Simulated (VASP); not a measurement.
# GaAs (scan) (R3m) in VASP: notebook, part 2 of 2

VASP 6.6.1.

**4. Single point, r2SCAN (strained cell)**

Input file POSCAR:

```
GaAs
1.0
    0.0407043703      2.8314093944      2.8314093944
    2.8314093944      0.0407043703      2.8314093944
    2.8314093944      2.8314093944      0.0407043703
Ga As
1 1
Direct
    0.0009681766      0.0009681766      0.0009681766
    0.2490318234      0.2490318234      0.2490318234
```

Input file INCAR.step1:

```
SYSTEM = GaAs
PREC = Accurate
ENCUT = 550
ISMEAR = 0
SIGMA = 0.02
LREAL = .FALSE.
LASPH = .TRUE.
NELM = 120
NBANDS = 16
GGA = PE
ALGO = Normal
EDIFF = 1E-5
LWAVE = .TRUE.
LCHARG = .FALSE.
GGA_COMPAT = .FALSE.
```

Input file INCAR.step2:

```
SYSTEM = GaAs
PREC = Accurate
ENCUT = 550
EDIFF = 1E-6
ISMEAR = 0
SIGMA = 0.02
LREAL = .FALSE.
LASPH = .TRUE.
NELM = 120
ALGO = Normal
ISIF = 2
LWAVE = .FALSE.
LCHARG = .TRUE.
METAGGA = R2SCAN
LMIXTAU = .TRUE.
LELF = .TRUE.
LVHAR = .TRUE.
NBANDS = 16
ISTART = 1
GGA_COMPAT = .FALSE.
```

Input file KPOINTS:

```
Automatic mesh
0
G
  9 9 9
  0 0 0
```

Potentials or basis: VASP PAW PBE potentials, release 64 (Ga_d, As).

On the command line:

```console
> cat potpaw_PBE.64/Ga_d/POTCAR potpaw_PBE.64/As/POTCAR > POTCAR
> cp INCAR.step1 INCAR
> mpirun -np 1 vasp_std > vasp.out
> cp INCAR.step2 INCAR
> mpirun -np 1 vasp_std > vasp.out
```

OUTCAR:

```text
SYSTEM = GaAs
   PREC = Accurate
   ENCUT = 550
   EDIFF = 1E-6
   ISMEAR = 0
   LREAL = .FALSE.
   LASPH = .TRUE.
   NELM = 120
   ISIF = 2
   METAGGA = R2SCAN
   ISTART = 1

 ion  position               nearest neighbor table
   1  0.001  0.001  0.001-   2 2.43   2 2.43   2 2.43   2 2.45
   2  0.249  0.249  0.249-   1 2.43   1 2.43   1 2.43   1 2.45

  LATTYP: Found a trigonal (rhomboedric) cell.
 ALAT       =     4.0044244484
 COS(alpha) =     0.5143228627

  Lattice vectors:

 A1 = (   0.0407043703,   2.8314093944,   2.8314093944)
 A2 = (   2.8314093944,   0.0407043703,   2.8314093944)
 A3 = (   2.8314093944,   2.8314093944,   0.0407043703)

Analysis of symmetry for initial positions (statically):
=====================================================================
 Subroutine PRICEL returns:
 Original cell was already a primitive cell.

 Routine SETGRP: Setting up the symmetry group for a
 trigonal (rhombohedral) supercell.

 Subroutine GETGRP returns: Found  6 space group operations
 (whereof  6 operations were pure point group operations)
 out of a pool of 12 trial point group operations.

The static configuration has the point symmetry C_3v.

Analysis of symmetry for dynamics (positions and initial velocities):
=====================================================================
 Subroutine PRICEL returns:
 Original cell was already a primitive cell.

 Routine SETGRP: Setting up the symmetry group for a
 trigonal (rhombohedral) supercell.

 Subroutine GETGRP returns: Found  6 space group operations
 (whereof  6 operations were pure point group operations)
 out of a pool of 12 trial point group operations.

The dynamic configuration has the point symmetry C_3v.

 Subroutine INISYM returns: Found  6 space group operations
 (whereof  6 operations are pure point group operations),
 and found     1 'primitive' translations

----------------------------------------------------------------------------------------

                                     Primitive cell

  volume of cell :      44.4192

  direct lattice vectors                    reciprocal lattice vectors
     0.040704370  2.831409394  2.831409394    -0.180444851  0.177887538  0.177887538
     2.831409394  0.040704370  2.831409394     0.177887538 -0.180444851  0.177887538
     2.831409394  2.831409394  0.040704370     0.177887538  0.177887538 -0.180444851

  length of vectors
     4.004424448  4.004424448  4.004424448     0.309593761  0.309593761  0.309593761

  position of ions in fractional coordinates (direct lattice)
     0.000968177  0.000968177  0.000968177
     0.249031823  0.249031823  0.249031823

  ion indices of the primitive-cell ions
   primitive index   ion index
                 1           1
                 2           2

----------------------------------------------------------------------------------------

 KPOINTS: Automatic mesh

Automatic generation of k-mesh.
 Grid dimensions read from file:
 generate k-points for:    9    9    9

 Generating k-lattice:

  Cartesian coordinates                     Fractional coordinates (reciprocal lattice)
    -0.020049428  0.019765282  0.019765282     0.111111111  0.000000000  0.000000000
     0.019765282 -0.020049428  0.019765282     0.000000000  0.111111111  0.000000000
     0.019765282  0.019765282 -0.020049428     0.000000000  0.000000000  0.111111111

  Length of vectors
     0.034399307  0.034399307  0.034399307

  Shift w.r.t. Gamma in fractional coordinates (k-lattice)
     0.000000000  0.000000000  0.000000000

 Subroutine IBZKPT returns following result:
 ===========================================

 Found     85 irreducible k-points:

 Following reciprocal coordinates:
            Coordinates               Weight
  0.000000  0.000000  0.000000      1.000000
  0.111111 -0.000000 -0.000000      6.000000
  0.222222 -0.000000 -0.000000      6.000000
  0.333333  0.000000  0.000000      6.000000
  0.444444 -0.000000 -0.000000      6.000000
  0.111111  0.111111  0.000000      6.000000
[... 16 lines left out ...]
 -0.333333  0.333333  0.000000      6.000000
  0.444444  0.444444 -0.000000      6.000000
 [... further k-points ...]
   k-points           NKPTS =     85   k-points in BZ     NKDIM =     85   number of bands    NBANDS=     16
   number of dos      NEDOS =    301   number of ions     NIONS =      2
   total plane-waves  NPLWV =  32768
   dimension x,y,z NGX =    32 NGY =   32 NGZ =   32
   dimension x,y,z NGXF=    64 NGYF=   64 NGZF=   64
   ions per type =               1   1
   NGX,Y,Z   is equivalent  to a cutoff of  13.28, 13.28, 13.28 a.u.
   NGXF,Y,Z  is equivalent  to a cutoff of  26.57, 26.57, 26.57 a.u.
 SYSTEM =  GaAs
   PREC   = accura    normal or accurate (medium, high low for compatibility)
   ISTART =      1    job   : 0-new  1-cont  2-samecut
   ICHARG =      0    charge: 1-file 2-atom 10-const
   ISPIN  =      1    spin polarized calculation?
   LNONCOLLINEAR =      F non collinear calculations
   LSORBIT =      F    spin-orbit coupling
   LASPH  =      T    aspherical Exc in radial PAW
   ENCUT  =  550.0 eV  40.42 Ry    6.36 a.u.   7.66  7.66  7.66*2*pi/ulx,y,z
   NELM   =    120;   NELMIN=  2; NELMDL=  0     # of ELM steps
   EDIFF  = 0.1E-05   stopping-criterion for ELM
   LREAL  =      F    real-space projection
   EDIFFG = 0.1E-04   stopping-criterion for IOM
   NSW    =      0    number of steps for IOM
   IBRION =     -1    ionic relax: 0-MD 1-quasi-New 2-CG
   NFREE  =      0    steps in history (QN), initial steepest desc. (CG)
   ISIF   =      2    stress and relaxation
   ISYM   =      2    0-nonsym 1-usesym 2-fastsym
   POTIM  = 0.5000    time-step for ionic-motion
   TEBEG  =    0.0;   TEEND  =   0.0 temperature during run
   PSTRESS=    0.0 pullay stress
   NELECT =      18.0000    total number of electrons
   NUPDOWN=      -1.0000    fix difference up-down
   EMIN   =  10.00;   EMAX   =-10.00  energy-range for DOS
   EFERMI =   0.00;   METHOD = LEGACY
   ISMEAR =     0;   SIGMA  =   0.02  broadening in eV -4-tet -1-fermi 0-gaus
   EFERMI_NEDOS =   21; number of points for ismear=-14 and -15
   IALGO  =     38    algorithm
   IMIX   =      4    mixing-type and parameters
     AMIX     =   0.40;   BMIX     =  1.00
     AMIX_MAG =   1.60;   BMIX_MAG =  1.00
  volume/ion in A,a.u.               =      22.21       149.88
  Fermi-wavevector in a.u.,A,eV,Ry     =   1.211459  2.289325 19.968351  1.467632
  Thomas-Fermi vector in A             =   2.346974
   LORBIT       =      0    0 simple, 1 ext, 2 COOP (PROOUT), +10 PAW based schemes
   METAGGA = R2SCAN    functional components
   LHFCALC =     F    Hartree Fock is set to
   AEXX    =    0.0000 exact exchange contribution
   IVDW    =     0    specifies the selected vdW correction
   LEPSILON=     F    determine dielectric tensor
   LRPA    =     F    only Hartree local field effects (RPA)
 non-spin polarized calculation
 Gauss-broadening in eV      SIGMA  =   0.02
  energy-cutoff  :      550.00
  volume of cell :       44.42
 maximum number of plane-waves:      1321
   NGX = 15   NGY = 15   NGZ = 15

 number of electron      18.0000003 magnetization

 Free energy of the ion-electron system (eV)
  ---------------------------------------------------
  ext. energy  EPLUGINS =         0.00000000
  ---------------------------------------------------
  free energy    TOTEN  =       -27.04320451 eV

  energy without entropy =      -27.04320451  energy(sigma->0) =      -27.04320451

 E-fermi :   3.9939     XC(G=0): -10.3376

 val. band max:        3.9027928672   @ k =   0.0000   0.0000   0.0000
 cond. band min:       4.9558418776   @ k =   0.0000   0.0000   0.0000
 fundamental gap:      1.0530490104
 Fermi energy:         3.9939300872

 k-point     1 :       0.0000    0.0000    0.0000
  band No.  band energies     occupation
      1     -11.4252      2.00000
      2     -11.4252      2.00000
      3     -11.4242      2.00000
      4     -11.3303      2.00000
      5     -11.3303      2.00000
      6      -9.4967      2.00000
[... 8 lines left out ...]
     15      14.5163      0.00000
     16      14.5163      0.00000
[... 419 lines left out ...]
 k-point    24 :       0.4444    0.4444   -0.0000
  band No.  band energies     occupation
      1     -11.5515      2.00000
      2     -11.3722      2.00000
      3     -11.3692      2.00000
      4     -11.3582      2.00000
      5     -11.3160      2.00000
      6      -6.9529      2.00000
[... 8 lines left out ...]
     15      17.6062      0.00000
     16      18.2237      0.00000

 [... further k-points ...]

------------------------ aborting loop because EDIFF is reached ----------------------------------------

  FORCE on cell =-STRESS in cart. coord.  units (eV):
  Direction    XX          YY          ZZ          XY          YZ          ZX
  --------------------------------------------------------------------------------------
  -------------------------------------------------------------------------------------
  Total        0.5376108      0.5376108      0.5376108     -0.2538521     -0.2538521     -0.2538521
  in kB       19.3913262     19.3913262     19.3913262     -9.1563039     -9.1563039     -9.1563039
  external PRESSURE =      19.3913262 kB  Pullay stress =       0.0000000 kB

 VOLUME and BASIS-vectors are now :
 -----------------------------------------------------------------------------
  energy-cutoff  :      550.00
  volume of cell :       44.42
      direct lattice vectors                 reciprocal lattice vectors
     0.040704370  2.831409394  2.831409394    -0.180444851  0.177887538  0.177887538
     2.831409394  0.040704370  2.831409394     0.177887538 -0.180444851  0.177887538
     2.831409394  2.831409394  0.040704370     0.177887538  0.177887538 -0.180444851

 POSITION                                       TOTAL-FORCE (eV/Angst)
 -----------------------------------------------------------------------------------
      0.00552      0.00552      0.00552         0.001338      0.001338      0.001338
      1.42036      1.42036      1.42036        -0.001338     -0.001338     -0.001338
 -----------------------------------------------------------------------------------
    total drift:                                0.000082      0.000082      0.000082

  FREE ENERGIE OF THE ION-ELECTRON SYSTEM (eV)
  ---------------------------------------------------
  free  energy   TOTEN  =       -27.0432045116 eV

  energy  without entropy=      -27.0432045116  energy(sigma->0) =      -27.04320451
```

Wall time 6.9 min (1 thread of AMD EPYC 7R13, shared host); peak memory 0.2 GiB.

Results:

```
Free energy            : -27.0432 eV
Pressure               : 1.9 GPa
Band gap on the k mesh : 1.05 eV, direct
```

Forces on the atoms (eV/Å):
```
Ga   0.001  0.001  0.001
As  -0.001 -0.001 -0.001
```

Caveat: the cell differs from its parent crystal (strained cell); the PAW data sets were made with another functional, which shifts forces and pressure a little. A k mesh can miss the band edges.

**5. Single point, r2SCAN**

This run uses another cell than the first one, of 22.21 Å³/atom, 0.998 times its volume.

POSCAR is that of step 4.

Input file INCAR.step1:

```
SYSTEM = GaAs
PREC = Accurate ; ENCUT = 550
ISMEAR = 0 ; SIGMA = 0.01
LREAL = .FALSE. ; LASPH = .TRUE.
NELM = 120 ; NBANDS = 16
GGA = PE ; ALGO = Normal
EDIFF = 1E-5 ; LWAVE = .TRUE.
LCHARG = .FALSE. ; GGA_COMPAT = .FALSE.
```

Input file INCAR.step2:

```
SYSTEM = GaAs
PREC = Accurate ; ENCUT = 550
EDIFF = 1E-6 ; ISMEAR = 0
SIGMA = 0.01 ; LREAL = .FALSE.
LASPH = .TRUE. ; NELM = 120
ALGO = Normal ; ISIF = 2
LWAVE = .FALSE. ; LCHARG = .TRUE.
METAGGA = R2SCAN ; LMIXTAU = .TRUE.
LELF = .TRUE. ; LVHAR = .TRUE.
NBANDS = 16 ; ISTART = 1
GGA_COMPAT = .FALSE.
```

KPOINTS is that of step 4.

On the command line:

```console
> cat potpaw_PBE.64/Ga_d/POTCAR potpaw_PBE.64/As/POTCAR > POTCAR
> cp INCAR.step1 INCAR
> mpirun -np 1 vasp_std > vasp.out
> cp INCAR.step2 INCAR
> mpirun -np 1 vasp_std > vasp.out
```

Run time: 6.1 min. Hardware: 1 thread of AMD EPYC 7R13, shared host; peak memory 0.2 GiB.

It converged, with:

| Property | Result |
| --- | --- |
| Free energy | -27.0432 eV |
| Pressure | 1.9 GPa |
| Band gap on the k mesh | 1.05 eV, direct |

Forces on the atoms (eV/Å):
```
Ga   0.001  0.001  0.001
As  -0.001 -0.001 -0.001
```

Stress tensor (GPa, compression positive):
```
 1.94 -0.92 -0.92
-0.92  1.94 -0.92
-0.92 -0.92  1.94
```

Levels at points of the mesh, in eV from the valence-band top:
```
           k point  band 6  band 7  band 8  band 9  band 10  band 11  band 12  band 13
(0.00, 0.00, 0.00)  -13.40   -0.19    0.00    0.00     1.05     3.85     4.07     4.07
```

Caveat: the PAW data sets were made with another functional, which shifts forces and pressure a little. A k mesh can miss the band edges.

**6. Single point, r2SCAN**

This run uses another cell than the first one, of 22.21 Å³/atom, 0.998 times its volume.

POSCAR is that of step 5.

Input file INCAR.step1:

```
ALGO = Normal ; EDIFF = 1E-5
ENCUT = 550 ; GGA = PE
GGA_COMPAT = F ; ISMEAR = 0
LASPH = T ; LCHARG = F
LREAL = F ; LWAVE = T
NBANDS = 16 ; NELM = 120
PREC = Accurate ; SIGMA = 0.01
```

Input file INCAR.step2:

```
ALGO = Normal ; EDIFF = 1E-6
ENCUT = 550 ; GGA_COMPAT = F
ISIF = 2 ; ISMEAR = 0
ISTART = 1 ; LASPH = T
LCHARG = F ; LMIXTAU = T
LREAL = F ; LWAVE = F
METAGGA = R2SCAN ; NBANDS = 16
NELM = 120 ; PREC = Accurate
SIGMA = 0.01
```

Input file KPOINTS:

```
k-points
0
Gamma
  9 9 9
```

Potentials or basis: VASP PAW PBE potentials, release 64 (Ga_d, As).

On the command line:

```console
> cat potpaw_PBE.64/Ga_d/POTCAR potpaw_PBE.64/As/POTCAR > POTCAR
> cp INCAR.step1 INCAR
> mpirun -np 1 vasp_std > vasp.out
> cp INCAR.step2 INCAR
> mpirun -np 1 vasp_std > vasp.out
```

OUTCAR:

```text
EDIFF = 1E-6
   ENCUT = 550
   ISIF = 2
   ISMEAR = 0
   ISTART = 1
   LASPH = T
   LREAL = F
   METAGGA = R2SCAN
   NELM = 120
   PREC = Accurate

 ion  position               nearest neighbor table
   1  0.001  0.001  0.001-   2 2.43   2 2.43   2 2.43   2 2.45
   2  0.249  0.249  0.249-   1 2.43   1 2.43   1 2.43   1 2.45

  LATTYP: Found a trigonal (rhomboedric) cell.
 ALAT       =     4.0044244484
 COS(alpha) =     0.5143228627

  Lattice vectors:

[... 643 lines left out ...]
------------------------ aborting loop because EDIFF is reached ----------------------------------------

  FORCE on cell =-STRESS in cart. coord.  units (eV):
  Direction    XX          YY          ZZ          XY          YZ          ZX
  --------------------------------------------------------------------------------------
  -------------------------------------------------------------------------------------
  Total        0.5376108      0.5376108      0.5376108     -0.2538520     -0.2538520     -0.2538520
  in kB       19.3913258     19.3913258     19.3913258     -9.1563033     -9.1563033     -9.1563033
  external PRESSURE =      19.3913258 kB  Pullay stress =       0.0000000 kB

 VOLUME and BASIS-vectors are now :
 -----------------------------------------------------------------------------
  energy-cutoff  :      550.00
  volume of cell :       44.42
      direct lattice vectors                 reciprocal lattice vectors
     0.040704370  2.831409394  2.831409394    -0.180444851  0.177887538  0.177887538
     2.831409394  0.040704370  2.831409394     0.177887538 -0.180444851  0.177887538
     2.831409394  2.831409394  0.040704370     0.177887538  0.177887538 -0.180444851

 POSITION                                       TOTAL-FORCE (eV/Angst)
 -----------------------------------------------------------------------------------
      0.00552      0.00552      0.00552         0.001338      0.001338      0.001338
      1.42036      1.42036      1.42036        -0.001338     -0.001338     -0.001338
 -----------------------------------------------------------------------------------
    total drift:                                0.000082      0.000082      0.000082

  FREE ENERGIE OF THE ION-ELECTRON SYSTEM (eV)
  ---------------------------------------------------
  free  energy   TOTEN  =       -27.0432045116 eV

  energy  without entropy=      -27.0432045116  energy(sigma->0) =      -27.04320451
```

OUTCAR.step1:

```text
EDIFF = 1E-5
   ENCUT = 550
   GGA = PE
   ISMEAR = 0
   LASPH = T
[... 677 lines left out ...]
 -----------------------------------------------------------------------------------
      0.00552      0.00552      0.00552         0.011606      0.011606      0.011606
      1.42036      1.42036      1.42036        -0.011606     -0.011606     -0.011606
 -----------------------------------------------------------------------------------
    total drift:                               -0.000076     -0.000076     -0.000076

  FREE ENERGIE OF THE ION-ELECTRON SYSTEM (eV)
  ---------------------------------------------------
  free  energy   TOTEN  =        -8.2250362314 eV

  energy  without entropy=       -8.2250362314  energy(sigma->0) =       -8.22503623
```

OSZICAR.step1:

```text
N       E                     dE             d eps       ncg     rms          rms(c)
DAV:   1     0.863314528337E+02    0.86331E+02   -0.92398E+03  2768   0.162E+03
DAV:   2    -0.147522789097E+01   -0.87807E+02   -0.83878E+02  3088   0.320E+02
DAV:   3    -0.828650423215E+01   -0.68113E+01   -0.67869E+01  3272   0.678E+01
DAV:   4    -0.838784890072E+01   -0.10134E+00   -0.10133E+00  3296   0.913E+00
DAV:   5    -0.838919899327E+01   -0.13501E-02   -0.13501E-02  3520   0.950E-01    0.296E+00
DAV:   6    -0.824474231080E+01    0.14446E+00   -0.21150E-01  4216   0.809E+00    0.179E+00
DAV:   7    -0.822370858314E+01    0.21034E-01   -0.66137E-02  3272   0.188E+00    0.562E-01
DAV:   8    -0.822452554357E+01   -0.81696E-03   -0.10569E-02  3248   0.116E+00    0.117E-01
DAV:   9    -0.822492290791E+01   -0.39736E-03   -0.94543E-04  3304   0.348E-01    0.496E-02
DAV:  10    -0.822498739567E+01   -0.64488E-04   -0.73781E-05  3560   0.948E-02    0.269E-02
DAV:  11    -0.822503591580E+01   -0.48520E-04   -0.67040E-05  3112   0.633E-02    0.277E-03
DAV:  12    -0.822503623138E+01   -0.31558E-06   -0.12255E-06  2480   0.173E-02
   1 F= -.82250362E+01 E0= -.82250362E+01  d E =-.281040E-58
```

It took 6 min on 1 thread of AMD EPYC 7R13, shared host; peak memory 0.2 GiB.

Results:

```
Free energy            : -27.0432 eV
Pressure               : 1.9 GPa
Band gap on the k mesh : 1.05 eV, direct
```

Forces in eV/Å, atoms in the order of the input:
```
Ga   0.001  0.001  0.001
As  -0.001 -0.001 -0.001
```

Levels at points of the mesh, in eV from the valence-band top:
| k point | band 6 | band 7 | band 8 | band 9 | band 10 | band 11 | band 12 | band 13 |
| --- | --- | --- | --- | --- | --- | --- | --- | --- |
| (0.00, 0.00, 0.00) | -13.40 | -0.19 | 0.00 | 0.00 | 1.05 | 3.85 | 4.07 | 4.07 |

Caveat: the PAW data sets were made with another functional, which shifts forces and pressure a little. r2SCAN opens gaps a little over a GGA but as a rule still falls short of measured ones.

**7. Overview**

| cell | smearing | gap on the mesh (eV) | pressure (GPa) |
| --- | --- | --- | --- |
| a = 4.011 Å, angles 58.9°, 2 atoms | gaussian 0.02 eV | 1.02 | 1.7 |
| a = 4.004 Å, angles 59.1°, 2 atoms | gaussian 0.02 eV | 1.05 | 2.0 |
| a = 4.004 Å, angles 59.0°, 2 atoms | gaussian 0.02 eV | 1.05 | 1.9 |
| a = 4.004 Å, angles 59.0°, 2 atoms | gaussian 0.01 eV | 1.05 | 1.9 |

Alike in all rows: task single point; level r2SCAN; potentials or basis VASP PAW PBE potentials, release 64 (Ga_d, As); no spin polarisation; k mesh 9 × 9 × 9; cutoff (eV) 550.

Caveats: the PAW data sets were made with another functional, which shifts forces and pressure a little.

Total energies depend on the potentials used, so only differences within one code and one set of settings carry meaning.
